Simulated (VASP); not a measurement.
# FeCo3 (Pm-3m) in VASP: settings compared, part 2 of 2

VASP 6.6.1.

## 3. Single point, PBEsol, collinear spin, ferromagnetic start

This run uses another cell than the first one, of 11.05 Å³/atom.

The input, INCAR:

```
SYSTEM = FeCo3
ALGO = Normal
EDIFF = 1E-6
ENCUT = 520
GGA = PS
ISIF = 2
ISMEAR = 0
ISPIN = 2
LASPH = .True.
LCHARG = .False.
LMAXMIX = 4
LORBIT = 11
LREAL = .False.
LWAVE = .False.
MAGMOM = 0.5 0.5 0.5 0.5
NBANDS = 30
NELM = 150
PREC = Accurate
SIGMA = 0.1
```

The input, KPOINTS:

```
k-points
0
Gamma
  12 12 12
  0 0 0
```

The input, POSCAR:

```
FeCo3
1.0
    3.5357026200      0.0000000000      0.0000000000
    0.0000000000      3.5357026200      0.0000000000
    0.0000000000      0.0000000000      3.5357026200
Fe Co
1 3
Direct
    0.0000000000      0.0000000000      0.0000000000
    0.5000000000      0.5000000000      0.0000000000
    0.5000000000      0.0000000000      0.5000000000
    0.0000000000      0.5000000000      0.5000000000
```

Potentials or basis: VASP PAW PBE potentials, release 64 (Fe, Co).

On the command line:

```console
cat potpaw_PBE.64/Fe/POTCAR potpaw_PBE.64/Co/POTCAR > POTCAR
mpirun -np 1 vasp_std > vasp.out
```

OUTCAR:

```text
SYSTEM = FeCo3
   EDIFF = 1E-6
   ENCUT = 520
   GGA = PS
   ISIF = 2
   ISMEAR = 0
   ISPIN = 2
   LASPH = .True.
   LORBIT = 11
   LREAL = .False.
   NELM = 150
   PREC = Accurate

 ion  position               nearest neighbor table
   1  0.000  0.000  0.000-   2 2.50   3 2.50   4 2.50   3 2.50   4 2.50   2 2.50   4 2.50   4 2.50
                             2 2.50   3 2.50   3 2.50   2 2.50
   2  0.500  0.500  0.000-   1 2.50   3 2.50   4 2.50   3 2.50   4 2.50   1 2.50   3 2.50   3 2.50
                             1 2.50   4 2.50   4 2.50   1 2.50
   3  0.500  0.000  0.500-   1 2.50   2 2.50   4 2.50   1 2.50   2 2.50   2 2.50   4 2.50   2 2.50
                             1 2.50   4 2.50   1 2.50   4 2.50
[... 1776 lines left out ...]
     0.000000000  3.535702620  0.000000000     0.000000000  0.282829216  0.000000000
     0.000000000  0.000000000  3.535702620     0.000000000  0.000000000  0.282829216

 POSITION                                       TOTAL-FORCE (eV/Angst)
 -----------------------------------------------------------------------------------
      0.00000      0.00000      0.00000         0.000000      0.000000      0.000000
      1.76785      1.76785      0.00000         0.000000      0.000000      0.000000
      1.76785      0.00000      1.76785         0.000000      0.000000      0.000000
      0.00000      1.76785      1.76785         0.000000      0.000000      0.000000
 -----------------------------------------------------------------------------------
    total drift:                                0.000000      0.000000      0.000000

  FREE ENERGIE OF THE ION-ELECTRON SYSTEM (eV)
  ---------------------------------------------------
  free  energy   TOTEN  =       -31.2485371642 eV

  energy  without entropy=      -31.2028959624  energy(sigma->0) =      -31.22571656

 total charge

# of ion       s       p       d       tot
------------------------------------------
    1        0.481   0.521   6.254   7.256
    2        0.485   0.518   7.251   8.254
    3        0.485   0.518   7.251   8.254
    4        0.485   0.518   7.251   8.254
--------------------------------------------------
tot          1.935   2.076  28.008  32.019

 magnetization (x)

# of ion       s       p       d       tot
------------------------------------------
    1        0.019   0.048   0.571   0.638
    2        0.004   0.015  -1.085  -1.066
    3        0.004   0.015  -1.085  -1.066
    4        0.004   0.015  -1.085  -1.066
--------------------------------------------------
tot          0.031   0.092  -2.684  -2.560
```

stdout:

```text
POSCAR found type information on POSCAR FeCo
 POSCAR found :  2 types and       4 ions
 scaLAPACK will be used
 -----------------------------------------------------------------------------
|                                                                             |
|                                                                             |
|     You enforced a specific xc type in the INCAR file but a different       |
|     I HOPE YOU KNOW WHAT YOU ARE DOING!                                     |
|                                                                             |
 -----------------------------------------------------------------------------

 LDA part: xc-table for (Slater+PW92), standard interpolation
 POSCAR, INCAR and KPOINTS ok, starting setup
 FFT: planning ... GRIDC
 FFT: planning ... GRID_SOFT
 FFT: planning ... GRID
 WAVECAR not read
 entering main loop
```

It took 14 min on 1 thread of Intel Xeon Platinum 8259CL at 2.50GHz (Skylake/Cascade Lake), shared host; peak memory 0.3 GiB.

Results:

```yaml
Free_energy: -31.2485 eV
Pressure: -20.9 GPa
Net_moment: -2.52 μB per cell
Site_moments: Fe +0.64; Co -1.07 μB
Valence_electrons_inside_the_program's_atomic_spheres: Fe 7.26; Co 8.25
```

Caveat: the cell stands under tension; the PAW data sets were made with another functional, which shifts forces and pressure a little.

## 4. Single point, r2SCAN, collinear spin, ferromagnetic start

This run uses another cell than the first one, of 11.05 Å³/atom.

POSCAR is that of step 3.

The input, INCAR.step1:

```
SYSTEM = FeCo3
PREC = Accurate ; ENCUT = 520
ISMEAR = 0 ; SIGMA = 0.1
LREAL = .False. ; LASPH = .True.
NELM = 150 ; ISPIN = 2
MAGMOM = 4 3 3 3 ; LMAXMIX = 4
NBANDS = 30 ; GGA = PE
ALGO = Normal ; EDIFF = 1E-4
LWAVE = .True. ; LCHARG = .False.
```

The input, INCAR.step2:

```
SYSTEM = FeCo3
PREC = Accurate ; ENCUT = 520
EDIFF = 1E-6 ; ISMEAR = 0
SIGMA = 0.1 ; LREAL = .False.
LASPH = .True. ; NELM = 150
ALGO = Normal ; ISIF = 2
LWAVE = .False. ; LCHARG = .True.
ISPIN = 2 ; MAGMOM = 4 3 3 3
LORBIT = 11 ; LMAXMIX = 4
METAGGA = R2SCAN ; LMIXTAU = .True.
LELF = .True. ; LVHAR = .True.
NBANDS = 30 ; ISTART = 1
```

The input, KPOINTS:

```
regular mesh
0
Gamma
  12 12 12
  0 0 0
```

On the command line:

```console
cat potpaw_PBE.64/Fe/POTCAR potpaw_PBE.64/Co/POTCAR > POTCAR
cp INCAR.step1 INCAR
mpirun -np 1 vasp_std > vasp.out
cp INCAR.step2 INCAR
mpirun -np 1 vasp_std > vasp.out
```

Run time: 14 min. Hardware: 1 thread of Intel Xeon Platinum 8259CL at 2.50GHz (Skylake/Cascade Lake), shared host; peak memory 0.3 GiB.

Results (log left out):

```yaml
Free_energy: -54.1272 eV
Pressure: 0.1 GPa
Net_moment: 8.14 μB per cell
Site_moments: Fe +2.87; Co +1.83 μB
Valence_electrons_inside_the_program's_atomic_spheres: Fe 7.21; Co 8.30
```

Levels at points of the mesh, in eV from the Fermi level:
Spin up:
| k point | band 20 | band 21 | band 22 | band 23 | band 24 | band 25 |
| --- | --- | --- | --- | --- | --- | --- |
| (0.00, 0.00, 0.00) | -1.06 | -1.06 | 2.40 | 2.40 | 2.40 | 9.36 |
| (0.50, 0.00, 0.00) | -2.17 | -1.22 | -1.06 | 7.86 | 7.86 | 7.92 |
| (0.50, 0.50, 0.00) | -1.99 | 0.45 | 0.45 | 0.50 | 0.70 | 11.64 |
| (0.50, 0.50, 0.50) | -1.33 | -0.55 | -0.44 | -0.44 | -0.44 | 5.86 |
Spin down:
```tsv
k point	band 10	band 11	band 12	band 13	band 14	band 15	band 16	band 17
(0.00, 0.00, 0.00)	-1.08	1.13	1.13	1.28	1.28	1.28	2.07	2.11
(0.50, 0.00, 0.00)	-2.12	-0.29	-0.29	-0.04	0.06	0.54	0.54	0.82
(0.50, 0.50, 0.00)	-1.47	-1.31	-1.21	-0.12	0.11	0.31	0.31	0.48
(0.50, 0.50, 0.50)	-0.86	-0.86	-0.82	-0.82	-0.59	-0.59	-0.59	1.56
```

Caveat: the PAW data sets were made with another functional, which shifts forces and pressure a little.

## 5. Single point, PBEsol, collinear spin, ferromagnetic start

This run uses another cell than the first one, of 11.05 Å³/atom.

The input, INCAR:

```
SYSTEM = FeCo3
PREC = Accurate
ENCUT = 690
EDIFF = 1E-6
ISMEAR = 0
SIGMA = 0.01
LREAL = .FALSE.
LASPH = .TRUE.
NELM = 200
ALGO = Normal
ISIF = 2
LWAVE = .FALSE.
LCHARG = .TRUE.
ISPIN = 2
MAGMOM = 2.85 1.83 1.83 1.83
LORBIT = 11
LMAXMIX = 4
GGA = PS
LELF = .TRUE.
LVHAR = .TRUE.
NBANDS = 46
GGA_COMPAT = .FALSE.
```

The input, KPOINTS:

```
regular mesh
0
G
  6 6 6
  0 0 0
```

POSCAR is that of step 4.

Potentials or basis: VASP PAW PBE potentials, release 64 (Fe_sv, Co_sv).

On the command line:

```console
cat potpaw_PBE.64/Fe_sv/POTCAR potpaw_PBE.64/Co_sv/POTCAR > POTCAR
mpirun -np 1 vasp_std > vasp.out
```

Run time: 62 s. Hardware: 1 thread of Intel Xeon 6975P-C (Granite Rapids), shared host; peak memory 0.24 GiB.

Results (log left out):

| Property | Result |
| --- | --- |
| Free energy | -32.3069 eV |
| Pressure | -8.6 GPa |
| Net moment | 7.57 μB per cell |
| Site moments | Fe +2.58; Co +1.70 μB |
| Valence electrons inside the program's atomic spheres | Fe 13.72; Co 15.05 |

Levels at points of the mesh, in eV from the Fermi level:
Spin up:
```
           k point  band 33  band 34  band 35  band 36  band 37  band 38  band 39  band 40  band 41  band 42
(0.00, 0.00, 0.00)    -0.43    -0.43    -0.23    -0.23    -0.23     2.44     2.44     2.44     9.51     9.51
(0.50, 0.00, 0.00)    -1.62    -1.59    -1.21    -1.11    -0.43    -0.23     7.91     7.91     7.91     7.91
(0.50, 0.50, 0.00)    -1.45    -1.37    -1.37    -1.37     1.04     1.04     1.23     1.25    11.56    11.72
(0.50, 0.50, 0.50)    -0.58    -0.58    -0.54    -0.54    -0.37    -0.33    -0.33    -0.33     6.11     6.11
```
Spin down:
```csv
k point,band 28,band 29,band 30,band 31,band 32,band 33
"(0.00, 0.00, 0.00)",0.59,1.33,1.42,1.42,1.42,1.86
"(0.50, 0.00, 0.00)",-0.29,-0.02,-0.02,0.27,0.51,0.51
"(0.50, 0.50, 0.00)",-1.18,-0.17,-0.17,-0.14,0.23,0.27
"(0.50, 0.50, 0.50)",-0.67,-0.34,-0.21,-0.21,-0.21,1.26
```

Caveat: the cell stands under tension; the PAW data sets were made with another functional, which shifts forces and pressure a little.

## 6. Summary

| level | potentials or basis | spin | cell | k mesh | cutoff (eV) | smearing | gap on the mesh (eV) | pressure (GPa) | moment (μB) |
| --- | --- | --- | --- | --- | --- | --- | --- | --- | --- |
| PBEsol | VASP PAW PBE potentials, release 64 (Fe_sv, Co_sv) | off | a = 3.362 Å, 4 atoms | 12 × 12 × 12 | 690 | gaussian 0.1 eV | none | 10.8 | - |
| PBEsol | VASP PAW PBE potentials, release 64 (Fe, Co) | collinear, ferromagnetic start | a = 3.536 Å, 4 atoms | 12 × 12 × 12 | 520 | gaussian 0.1 eV | none | -20.9 | 2.52 |
| r2SCAN | VASP PAW PBE potentials, release 64 (Fe, Co) | collinear, ferromagnetic start | a = 3.536 Å, 4 atoms | 12 × 12 × 12 | 520 | gaussian 0.1 eV | none | 0.1 | 8.14 |
| PBEsol | VASP PAW PBE potentials, release 64 (Fe_sv, Co_sv) | collinear, ferromagnetic start | a = 3.536 Å, 4 atoms | 6 × 6 × 6 | 690 | gaussian 0.01 eV | none | -8.6 | 7.57 |

Alike in all rows: task single point.

Caveats: the PAW data sets were made with another functional, which shifts forces and pressure a little; the cell stands under tension (at least some runs); the cell stands under pressure (at least some runs).

Total energies depend on the potentials used, so only differences within one code and one set of settings carry meaning.
